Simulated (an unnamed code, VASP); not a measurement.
# Two plane-wave programs on HfSiO4

INCAR

```
SYSTEM = HfSiO4
PREC = Accurate
ENCUT = 520
EDIFF = 1E-7
ISMEAR = 0
SIGMA = 0.1
LREAL = .FALSE.
LASPH = .TRUE.
NELM = 60
ALGO = Normal
ISIF = 2
LWAVE = .FALSE.
LCHARG = .FALSE.
GGA = PE
NBANDS = 28
```

Contents of KPOINTS:

```
regular mesh
0
G
  6 6 6
  0 0 0
```

POSCAR

```
HfSiO4
1.0
    2.7093490000      1.5642433800      3.4067802600
   -2.7093490000      1.5642433800      3.4067802600
    0.0000000000     -3.1284867500      3.4067802600
Hf Si O
1 1 4
Direct
    0.4489698100      0.4489698100      0.4489698100
    0.2438859900      0.2438859900      0.2438859900
    0.9538114200      0.2779390500      0.9538114200
    0.9538114200      0.9538114200      0.2779390500
    0.2779390500      0.9538114200      0.9538114200
    0.6386965600      0.6386965600      0.6386965600
```

Input for the unnamed code:

```yaml
crystal:
  lattice:
    - [2.709349, 1.56424338, 3.40678026]
    - [-2.709349, 1.56424338, 3.40678026]
    - [0.0, -3.12848675, 3.40678026]
  atoms:
    - { symbol: Hf, position: [0.44896981, 0.44896981, 0.44896981] }
    - { symbol: Si, position: [0.24388599, 0.24388599, 0.24388599] }
    - { symbol: O, position: [0.95381142, 0.27793905, 0.95381142] }
    - { symbol: O, position: [0.95381142, 0.95381142, 0.27793905] }
    - { symbol: O, position: [0.27793905, 0.95381142, 0.95381142] }
    - { symbol: O, position: [0.63869656, 0.63869656, 0.63869656] }
basis:
  ecutwfc: 420
kpoints:
  mp_grid: { grid: [6, 6, 6] }
hamiltonian:
  xc: pbe
scf:
  occupations: { method: gaussian, width: 0.1 }
  lower_state_search: "off"
output:
  forces: true
  stress: true
  eigenvalues: true
```

Alike in both runs: task single point; functional PBE; k mesh 6 × 6 × 6; occupations gaussian, width 0.1 eV; no spin polarisation.

|  | VASP | unnamed code |
| --- | --- | --- |
| version | VASP 6.6.1 | unnamed code |
| potentials or method | VASP PAW PBE potentials, release 64 (Hf_pv, Si, O) | scalar-relativistic, plane waves, PAW |
| plane-wave cutoff (eV) | 520 | 420 |
| valence electrons in the cell | 38 | 54 |

|  | VASP | unnamed code | unnamed code less VASP |
| --- | --- | --- | --- |
| gap on the k mesh at the Fermi level (eV) | none | none | - |
| pressure (GPa) | 8.7 | 8.7 | -0.03 |
| traceless stress, the component that is largest in VASP (GPa) | 13.48 | 12.87 | -0.608 |
| rms of the force components (eV/Å) | 4.632 | 4.605 | -0.0269 |

Atom by atom the forces differ by 0.041 eV/Å (rms over components). A gap of «none» marks a metal or a gap that the smearing closes. VASP's potentials hold 38 valence electrons a cell and the unnamed code's 54, so a difference there can come from the potentials and not from the codes.

Neither program's run includes spin-orbit coupling.

Cost of the runs:

|  | unnamed code | VASP |
| --- | --- | --- |
| wall time | 9.4 s | not given |
| run on | 1 thread | 1 core |
| processor | Intel Xeon at 2.7 GHz | Intel Xeon Platinum 8259CL (Skylake/Cascade Lake) |
| launch command | `dft run input.yaml --threads 1 --pin off --max-ram 2560MiB --backend cpu --events-out ev --progress --plain --runs-dir out` | `mpirun -np 1 vasp_std > vasp.out` |

Each run was timed once on a shared host, so it is rough. A time includes anything else that the run computed. The unnamed code was a development build.
